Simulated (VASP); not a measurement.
# Mg in VASP: a series of runs

The runs below take Mg through single point, relaxation of cell and atoms, with PBE.

Everything below comes from runs of VASP 6.6.1. Logs are shortened: lines on timing, memory, paths and dates and some standing lists are left out, and cuts for length are marked.

### Step 1. The cell of the first run

Symmetry: Cmce, No. 64, orthorhombic system. The conventional cell has a = 5.294 Å, b = 9.705 Å, c = 5.432 Å, α = 90.00°, β = 90.00°, γ = 90.00°. Within 4.1 Å of Mg (site symmetry 2/m) lie 14 Mg at 3.10 to 3.79 Å. Within 4.1 Å of Mg (site symmetry m) lie 14 Mg at 3.10 to 3.81 Å.

### Step 2. Single point, PBE

Contents of INCAR:

```
ALGO = Fast ; EDIFF = 1E-6
ENCUT = 520 ; GGA = PE
ISIF = 2 ; ISMEAR = 0
LASPH = T ; LCHARG = T
LELF = T ; LREAL = F
LVHAR = T ; LWAVE = F
NBANDS = 15 ; NELM = 100
PREC = Accurate ; SIGMA = 0.1
```

Contents of KPOINTS:

```
k-points
0
Gamma
  4 4 4
```

Contents of POSCAR:

```
Mg
1.0
    5.5272201182      0.0000000000     -0.0305628093
    0.0000000000      5.4318067901      0.0000000000
   -2.5094807804      0.0000000000      4.6613496745
Mg
6
Direct
    0.0000000000      0.0000000000      0.0000000000
    0.0000000000      0.5000000000      0.5000000000
    0.3333719929      0.4977018469      0.1666789416
    0.6666280071      0.9977018469      0.3333210584
    0.6666280071      0.5022981531      0.8333210584
    0.3333719929      0.0022981531      0.6666789416
```

Potentials or basis: VASP PAW PBE potentials, release 64 (Mg).

The run is started by

```
cat potpaw_PBE.64/Mg/POTCAR > POTCAR
mpirun -np 1 vasp_std > vasp.out
```

OUTCAR:

```text
EDIFF = 1E-6
   ENCUT = 520
   GGA = PE
   ISIF = 2
   ISMEAR = 0
   LASPH = T
   LREAL = F
   NELM = 100
   PREC = Accurate

 ion  position               nearest neighbor table
   1  0.000  0.000  0.000-   6 3.10   4 3.10   6 3.10   4 3.10   3 3.15   5 3.15   5 3.17   3 3.17
                             4 3.23   6 3.23
   2  0.000  0.500  0.500-   3 3.10   5 3.10   5 3.10   3 3.10   6 3.15   4 3.15   6 3.17   4 3.17
                             5 3.23   3 3.23
   3  0.333  0.498  0.167-   5 3.10   5 3.10   2 3.10   2 3.10   1 3.15   4 3.16   4 3.16   1 3.17
                             2 3.23   5 3.24
   4  0.667  0.998  0.333-   6 3.10   6 3.10   1 3.10   1 3.10   2 3.15   3 3.16   3 3.16   2 3.17
                             1 3.23   6 3.24
   5  0.667  0.502  0.833-   3 3.10   3 3.10   2 3.10   2 3.10   1 3.15   6 3.16   6 3.16   1 3.17
                             2 3.23   3 3.24
   6  0.333  0.002  0.667-   4 3.10   4 3.10   1 3.10   1 3.10   2 3.15   5 3.16   5 3.16   2 3.17
                             1 3.23   4 3.24

  LATTYP: Found a base centered orthorhombic cell.
 ALAT       =     5.2939280856
 B/A-ratio  =     1.8331483046
 C/A-ratio  =     1.0260446879

  Lattice vectors:

 A1 = (  -5.5272201182,   0.0000000000,   0.0305628093)
 A2 = (   3.0177393378,   0.0000000000,   4.6307868652)
 A3 = (   0.0000000000,   5.4318067901,   0.0000000000)

Analysis of symmetry for initial positions (statically):
=====================================================================
 Subroutine PRICEL returns:
 Original cell was already a primitive cell.

 Routine SETGRP: Setting up the symmetry group for a
 base centered orthorhombic supercell.

 Subroutine GETGRP returns: Found  4 space group operations
 (whereof  2 operations were pure point group operations)
 out of a pool of  8 trial point group operations.

The static configuration has the point symmetry S_2 .
 The point group associated with its full space group is C_2h.

Analysis of symmetry for dynamics (positions and initial velocities):
=====================================================================
 Subroutine PRICEL returns:
 Original cell was already a primitive cell.

 Routine SETGRP: Setting up the symmetry group for a
 base centered orthorhombic supercell.

 Subroutine GETGRP returns: Found  4 space group operations
 (whereof  2 operations were pure point group operations)
 out of a pool of  8 trial point group operations.

The dynamic configuration has the point symmetry S_2 .
 The point group associated with its full space group is C_2h.

 Subroutine INISYM returns: Found  4 space group operations
 (whereof  2 operations are pure point group operations),
 and found     1 'primitive' translations

----------------------------------------------------------------------------------------

                                     Primitive cell

  volume of cell :     139.5301

  direct lattice vectors                    reciprocal lattice vectors
     5.527220118  0.000000000 -0.030562809     0.181462965  0.000000000  0.097692268
     0.000000000  5.431806790  0.000000000     0.000000000  0.184100805  0.000000000
    -2.509480780  0.000000000  4.661349675     0.001189788  0.000000000  0.215170674

  length of vectors
     5.527304616  5.431806790  5.293928086     0.206088784  0.184100805  0.215173963

  position of ions in fractional coordinates (direct lattice)
     0.000000000  0.000000000  0.000000000
     0.000000000  0.500000000  0.500000000
     0.333371993  0.497701847  0.166678942
     0.666628007  0.997701847  0.333321058
     0.666628007  0.502298153  0.833321058
     0.333371993  0.002298153  0.666678942

  ion indices of the primitive-cell ions
   primitive index   ion index
                 1           1
                 2           2
                 3           3
                 4           4
                 5           5
                 6           6

----------------------------------------------------------------------------------------

 KPOINTS: k-points

Automatic generation of k-mesh.
 Grid dimensions read from file:
 generate k-points for:    4    4    4

 Generating k-lattice:

  Cartesian coordinates                     Fractional coordinates (reciprocal lattice)
     0.045365741  0.000000000  0.024423067     0.250000000  0.000000000  0.000000000
     0.000000000  0.046025201  0.000000000     0.000000000  0.250000000  0.000000000
     0.000297447  0.000000000  0.053792668     0.000000000  0.000000000  0.250000000

  Length of vectors
     0.051522196  0.046025201  0.053793491

  Shift w.r.t. Gamma in fractional coordinates (k-lattice)
     0.000000000  0.000000000  0.000000000

 Subroutine IBZKPT returns following result:
 ===========================================

 Found     30 irreducible k-points:

 Following reciprocal coordinates:
            Coordinates               Weight
  0.000000  0.000000  0.000000      1.000000
  0.250000  0.000000  0.000000      2.000000
  0.500000  0.000000  0.000000      1.000000
  0.000000  0.250000  0.000000      2.000000
  0.250000  0.250000  0.000000      4.000000
  0.500000  0.250000  0.000000      2.000000
[... 16 lines left out ...]
  0.500000  0.000000  0.500000      1.000000
  0.250000  0.000000  0.500000      2.000000
 [... further k-points ...]
   k-points           NKPTS =     30   k-points in BZ     NKDIM =     30   number of bands    NBANDS=     15
   number of dos      NEDOS =    301   number of ions     NIONS =      6
   total plane-waves  NPLWV =  67200
   dimension x,y,z NGX =    42 NGY =   40 NGZ =   40
   dimension x,y,z NGXF=    84 NGYF=   80 NGZF=   80
   ions per type =               6
   NGX,Y,Z   is equivalent  to a cutoff of  12.63, 12.24, 12.56 a.u.
   NGXF,Y,Z  is equivalent  to a cutoff of  25.26, 24.48, 25.12 a.u.
 SYSTEM =  unknown system
   PREC   = accura    normal or accurate (medium, high low for compatibility)
   ISTART =      0    job   : 0-new  1-cont  2-samecut
   ICHARG =      2    charge: 1-file 2-atom 10-const
   ISPIN  =      1    spin polarized calculation?
   LNONCOLLINEAR =      F non collinear calculations
   LSORBIT =      F    spin-orbit coupling
   LASPH  =      T    aspherical Exc in radial PAW
   ENCUT  =  520.0 eV  38.22 Ry    6.18 a.u.  10.28 10.10  9.84*2*pi/ulx,y,z
   NELM   =    100;   NELMIN=  2; NELMDL= -5     # of ELM steps
   EDIFF  = 0.1E-05   stopping-criterion for ELM
   LREAL  =      F    real-space projection
   EDIFFG = 0.1E-04   stopping-criterion for IOM
   NSW    =      0    number of steps for IOM
   IBRION =     -1    ionic relax: 0-MD 1-quasi-New 2-CG
   NFREE  =      0    steps in history (QN), initial steepest desc. (CG)
   ISIF   =      2    stress and relaxation
   ISYM   =      2    0-nonsym 1-usesym 2-fastsym
   POTIM  = 0.5000    time-step for ionic-motion
   TEBEG  =    0.0;   TEEND  =   0.0 temperature during run
   PSTRESS=    0.0 pullay stress
   NELECT =      12.0000    total number of electrons
   NUPDOWN=      -1.0000    fix difference up-down
   EMIN   =  10.00;   EMAX   =-10.00  energy-range for DOS
   EFERMI =   0.00;   METHOD = LEGACY
   ISMEAR =     0;   SIGMA  =   0.10  broadening in eV -4-tet -1-fermi 0-gaus
   EFERMI_NEDOS =   21; number of points for ismear=-14 and -15
   IALGO  =     68    algorithm
   IMIX   =      4    mixing-type and parameters
     AMIX     =   0.40;   BMIX     =  1.00
     AMIX_MAG =   1.60;   BMIX_MAG =  1.00
  volume/ion in A,a.u.               =      23.26       156.93
  Fermi-wavevector in a.u.,A,eV,Ry     =   0.722624  1.365562  7.104771  0.522186
  Thomas-Fermi vector in A             =   1.812634
   LORBIT       =      0    0 simple, 1 ext, 2 COOP (PROOUT), +10 PAW based schemes
   GGA     = PE    functional components
   LHFCALC =     F    Hartree Fock is set to
   AEXX    =    0.0000 exact exchange contribution
   IVDW    =     0    specifies the selected vdW correction
   LEPSILON=     F    determine dielectric tensor
   LRPA    =     F    only Hartree local field effects (RPA)
 non-spin polarized calculation
 RMM-DIIS sequential band-by-band and
 Gauss-broadening in eV      SIGMA  =   0.10
  energy-cutoff  :      520.00
  volume of cell :      139.53
 maximum number of plane-waves:      3780
 NGX is ok and might be reduce to    42

 number of electron      12.0000000 magnetization

 Free energy of the ion-electron system (eV)
  ---------------------------------------------------
  ext. energy  EPLUGINS =         0.00000000
  ---------------------------------------------------
  free energy    TOTEN  =        -8.95057896 eV

  energy without entropy =       -8.94111711  energy(sigma->0) =       -8.94584803

 E-fermi :   2.4893     XC(G=0):  -8.4508

 val. band max:        2.4274805135   @ k =   0.0000   0.0000   0.5000
 cond. band min:       2.5481128271   @ k =   0.0000   0.2500   0.0000
 fundamental gap:      0.1206323136
 Fermi energy:         2.4892587751

 k-point     1 :       0.0000    0.0000    0.0000
  band No.  band energies     occupation
      1      -4.3095      2.00000
      2       0.6118      2.00000
      3       0.7639      2.00000
      4       1.8676      2.00000
      5       1.8677      2.00000
      6       2.2542      1.99912
      7       2.2548      1.99909
      8       2.5932      0.14139
      9       2.5938      0.13920
     10       6.5371      0.00000
     11       6.5372      0.00000
     12       6.5693      0.00000
     13       6.5700      0.00000
     14       6.7459      0.00000
     15       6.7462      0.00000
[... 397 lines left out ...]
 k-point    24 :       0.2500    0.0000    0.5000
  band No.  band energies     occupation
      1      -2.9720      2.00000
      2      -1.4059      2.00000
      3      -1.4054      2.00000
      4       1.8530      2.00000
      5       2.0689      2.00000
      6       2.8105      0.00001
      7       2.8107      0.00001
      8       3.3305      0.00000
      9       3.3308      0.00000
     10       4.1210      0.00000
     11       4.1214      0.00000
     12       7.1975      0.00000
     13       7.7294      0.00000
     14       7.7677      0.00000
     15       7.7830      0.00000

 [... further k-points ...]
[... 5 lines left out ...]
  --------------------------------------------------------------------------------------
  -------------------------------------------------------------------------------------
  Total       -0.3516063     -0.0686307     -0.2659094      0.0000000      0.0000000     -0.0648732
  in kB       -4.0373763     -0.7880632     -3.0533481      0.0000000      0.0000000     -0.7449173
  external PRESSURE =      -2.6262625 kB  Pullay stress =       0.0000000 kB

 VOLUME and BASIS-vectors are now :
 -----------------------------------------------------------------------------
  energy-cutoff  :      520.00
  volume of cell :      139.53
      direct lattice vectors                 reciprocal lattice vectors
     5.527220118  0.000000000 -0.030562809     0.181462965  0.000000000  0.097692268
     0.000000000  5.431806790  0.000000000     0.000000000  0.184100805  0.000000000
    -2.509480780  0.000000000  4.661349675     0.001189788  0.000000000  0.215170674

 POSITION                                       TOTAL-FORCE (eV/Angst)
 -----------------------------------------------------------------------------------
      0.00000      0.00000      0.00000        -0.000000      0.000000     -0.000000
     -1.25474      2.71590      2.33067        -0.000000      0.000000     -0.000000
      1.42434      2.70342      0.76676        -0.000492      0.006695     -0.000093
      2.84814      5.41932      1.53335         0.000492      0.006695      0.000093
      1.59340      2.72839      3.86403         0.000492     -0.006695      0.000093
      0.16960      0.01248      3.09743        -0.000492     -0.006695     -0.000093
 -----------------------------------------------------------------------------------
    total drift:                               -0.000000     -0.000000      0.000000

  FREE ENERGIE OF THE ION-ELECTRON SYSTEM (eV)
  ---------------------------------------------------
  free  energy   TOTEN  =        -8.9505789612 eV

  energy  without entropy=       -8.9411171058  energy(sigma->0) =       -8.94584803
```

Wall time 84 s (1 thread of Oxide Virtual Turin-like, shared host); peak memory 0.21 GiB.

Results:

| Property | Result |
| --- | --- |
| Free energy | -8.9506 eV |
| Pressure | -0.3 GPa |
| Largest force | 0.007 eV/Å |
| Band gap on the k mesh | zero (bands 6 and 7 overlap by 0.74 eV) |

Forces in eV/Å, atoms in the order of the input:
```
Mg   0.000  0.000  0.000
Mg   0.000  0.000  0.000
Mg   0.000  0.007  0.000
Mg   0.000  0.007  0.000
Mg   0.000 -0.007  0.000
Mg   0.000 -0.007  0.000
```

Levels at points of the mesh, in eV from the Fermi level:
| k point | band 4 | band 5 | band 6 | band 7 | band 8 | band 9 |
| --- | --- | --- | --- | --- | --- | --- |
| (0.00, 0.00, 0.00) | -0.62 | -0.62 | -0.24 | -0.23 | 0.10 | 0.10 |
| (0.50, 0.00, 0.00) | -1.38 | -0.40 | -0.40 | -0.22 | -0.22 | 2.69 |
| (0.00, 0.50, 0.00) | 0.34 | 0.35 | 0.35 | 0.93 | 0.93 | 0.95 |
| (0.50, 0.50, 0.00) | -3.95 | -0.53 | -0.53 | -0.14 | -0.14 | 5.13 |
| (0.00, 0.00, 0.50) | -1.98 | -0.27 | -0.27 | -0.06 | -0.06 | 2.69 |
| (0.50, 0.00, 0.50) | -1.98 | -0.27 | -0.27 | -0.06 | -0.06 | 2.69 |
| (0.00, 0.50, 0.50) | -3.82 | -1.08 | -1.08 | -0.36 | -0.36 | 5.01 |
| (0.50, 0.50, 0.50) | -3.82 | -1.08 | -1.08 | -0.36 | -0.36 | 5.01 |

### Step 3. Single point, PBE

Contents of INCAR:

```
PREC = Accurate ; ENCUT = 520
EDIFF = 1E-6 ; ISMEAR = 0
SIGMA = 0.1 ; LREAL = F
LASPH = T ; NELM = 100
ALGO = Fast ; ISIF = 2
LWAVE = F ; LCHARG = T
GGA = PE ; LELF = T
LVHAR = T ; NBANDS = 7
```

Contents of KPOINTS:

```
regular mesh
0
Gamma
  22 22 22
```

Contents of POSCAR:

```
Mg
1.0
    0.0000000000      2.5948567000      2.5948457070
    1.7051839915      0.0000000000      2.5948457070
    1.7051839915      2.5948567000      0.0000000000
Mg
1
Direct
    0.0000000000      0.0000000000      0.0000000000
```

Potentials or basis: VASP PAW PBE potentials, release 64 (Mg).

The run is started by

```
cat potpaw_PBE.64/Mg/POTCAR > POTCAR
mpirun -np 1 vasp_std > vasp.out
```

Run time: 3.2 min. Hardware: 1 thread of Oxide Virtual Turin-like, shared host; peak memory 0.22 GiB.

It converged, with:

* Free energy: -1.4784 eV
* Pressure: -0.1 GPa
* Band gap on the k mesh: zero (bands 1 and 2 overlap by 4.56 eV)

Levels at points of the mesh, in eV from the Fermi level:
| k point | band 1 | band 2 | band 3 | band 4 | band 5 |
| --- | --- | --- | --- | --- | --- |
| (0.00, 0.00, 0.00) | -6.97 | 12.05 | 13.55 | 13.55 | 14.19 |
| (0.50, 0.00, 0.00) | -1.39 | -0.75 | 8.21 | 8.93 | 9.73 |
| (0.50, 0.50, 0.00) | -1.72 | -1.28 | 9.51 | 10.18 | 11.15 |
| (0.00, 0.50, 0.50) | 3.28 | 3.28 | 3.63 | 4.13 | 5.02 |

### Step 4. Relaxation of cell and atoms, PBE

Contents of INCAR:

```
ALGO = Fast ; EDIFF = 1E-6
EDIFFG = -0.01 ; ENCUT = 600
GGA = PE ; IBRION = 2
ISIF = 3 ; ISMEAR = 0
LASPH = True ; LCHARG = False
LREAL = False ; LWAVE = False
NELM = 100 ; NSW = 100
PREC = Accurate ; SIGMA = 0.1
```

Contents of KPOINTS:

```
k-points
0
Gamma
  22 22 22
```

Contents of POSCAR:

```
Mg
1.0
    0.0000000000      2.6469640428      2.7159033951
    1.6174258825      0.0000000000      2.7159033951
    1.6174258825      2.6469640428      0.0000000000
Mg
1
Direct
    0.0000000000      0.0000000000      0.0000000000
```

The run is started by

```
cat potpaw_PBE.64/Mg/POTCAR > POTCAR
mpirun -np 1 vasp_std > vasp.out
```

Run time: 30 min. Hardware: 1 thread of Oxide Virtual Turin-like, shared host; peak memory 0.39 GiB.

It converged, with:

```
Free energy                           : -1.4784 eV
Relaxed volume                        : 22.88 Å³/atom
Relaxed cell                          : a = 3.671 Å, b = 3.103 Å, c = 3.100 Å, α = 72.56°, β = 53.75°, γ = 53.69°
Space group after relaxing (to 0.1 Å) : I4/mmm (No. 139)
Energy gained by relaxing             : 6.5 meV/atom
Ionic steps                           : 11
Pressure after relaxing               : 0.0 GPa
Band gap on the k mesh                : zero (bands 1 and 2 overlap by 4.56 eV)
```

Stress tensor (GPa, compression positive):
```
 0.06  0.00  0.00
 0.00  0.04  0.00
 0.00  0.00 -0.03
```

The path:
| step | energy change (eV) | largest force (eV/Å) | pressure (GPa) | volume (Å³) |
| --- | --- | --- | --- | --- |
| 1 | 0.0000 | 0.0000 | -0.22 | 23.26 |
| 2 | -0.0025 | 0.0000 | -0.13 | 23.15 |
| 3 | -0.0046 | 0.0000 | 0.05 | 22.97 |
| 4 | -0.0028 | 0.0000 | 0.58 | 22.59 |
| 5 | -0.0049 | 0.0000 | 0.19 | 22.86 |
| 6 | -0.0056 | 0.0000 | 0.00 | 22.96 |
| 7 | -0.0060 | 0.0000 | -0.45 | 23.21 |
| 8 | -0.0061 | 0.0000 | -0.32 | 23.13 |
| 9 | -0.0065 | 0.0000 | -0.03 | 22.92 |
| 10 | -0.0065 | 0.0000 | 0.00 | 22.89 |
| 11 | -0.0065 | 0.0000 | 0.02 | 22.88 |

Final structure:
```
Mg
1.0
     0.00000    2.59411    2.59697
     1.69783    0.00000    2.59697
     1.69783    2.59411    0.00000
Mg
1
Cartesian
  0.0000 2.5941 2.5970
```

Levels at points of the mesh, in eV from the Fermi level:
```tsv
k point	band 1	band 2	band 3	band 4	band 5
(0.00, 0.00, 0.00)	-6.99	12.01	13.61	14.17	14.35
(0.50, 0.00, 0.00)	-1.39	-0.73	8.19	8.94	9.73
(0.50, 0.50, 0.00)	-1.74	-1.31	9.60	10.28	11.25
(0.50, 0.00, 0.50)	-1.73	-1.29	9.59	10.26	11.24
(0.00, 0.50, 0.50)	3.25	3.26	3.61	4.13	5.12
```

### Step 5. Overview

```csv
task,cell,k mesh,cutoff (eV),gap on the mesh (eV),pressure (GPa)
single point,"a = 5.527, b = 5.432, c = 5.294 Å, angles 90.0, 118.6, 90.0°, 6 atoms, atomic positions A",4 × 4 × 4,520,none,-0.3
single point,"a = 3.670, b = 3.105, c = 3.105 Å, angles 72.4, 53.8, 53.8°, 1 atom, atomic positions B",22 × 22 × 22,520,none,-0.1
relaxation of cell and atoms,"relaxed from a = 3.792, b = 3.161, c = 3.102 Å, angles 74.5, 53.4, 52.0°, 1 atom, atomic positions B",22 × 22 × 22,600,none,0.0
```

Alike in all rows: level PBE; potentials or basis VASP PAW PBE potentials, release 64 (Mg); no spin polarisation; smearing gaussian 0.1 eV.

Absolute energies hang on the potentials; compare differences alone.

The gap in the log of VASP goes by the Fermi energy; the results here count the filled bands.